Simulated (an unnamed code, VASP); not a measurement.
Two plane-wave programs on SrOs2

```xyz
3
Lattice="4.1211 0.0000 0.0000 -2.0606 3.5690 0.0000 0.0000 0.0000 5.0553" Properties=species:S:1:pos:R:3 pbc="T T T"
Sr    0.0000    0.0000    0.0000
Os    0.0000    2.3793    2.4047
Os    2.0606    1.1897    2.6506
```

Change from the starting cell: species swapped into the ZrSe2 type (P-3m1, No. 164).

Alike in both runs: functional PBE; k mesh 12 × 12 × 10; occupations gaussian, width 0.1 eV; no spin polarisation.

The unnamed code relaxed the structure, and its values are those at the end. VASP's run is a single point on that final structure, the one shown.

|  | VASP | unnamed code |
| --- | --- | --- |
| version | VASP 6.6.1 | unnamed code |
| potentials or method | VASP PAW PBE potentials, release 64 (Sr_sv, Os) | scalar-relativistic, plane waves, PAW |
| plane-wave cutoff (eV) | 520 | 420 |
| valence electrons in the cell | 26 | 42 |

VASP gave:

```
gap on the k mesh at the Fermi level (eV) : none
pressure (GPa)                            : -0.5
rms of the force components (eV/Å)        : 0.016
```

What did the unnamed code give for the same quantities?

gap on the k mesh at the Fermi level (eV): none; pressure (GPa): 0.0; rms of the force components (eV/Å): 0.001.

A gap of «none» marks a metal or a gap that the smearing closes. The functional is the same, so the differences come from potentials, cutoffs and numerics. VASP's potentials hold 26 valence electrons a cell and the unnamed code's 42, so a difference there can come from the potentials and not from the codes.

Neither program's run includes spin-orbit coupling.

Run times:

- unnamed code: 92 s of wall time on 1 thread of an Arm Neoverse V1, started by `dft run input.yaml --threads 1 --pin off --max-ram 2048MiB --backend cpu --events-out ev --progress --plain --runs-dir out`.

Each time is that of a single run on a shared host, so it is rough. The unnamed code's time covers its whole relaxation, of 6 steps. The unnamed code was a development build. These times show the scale of the cost.
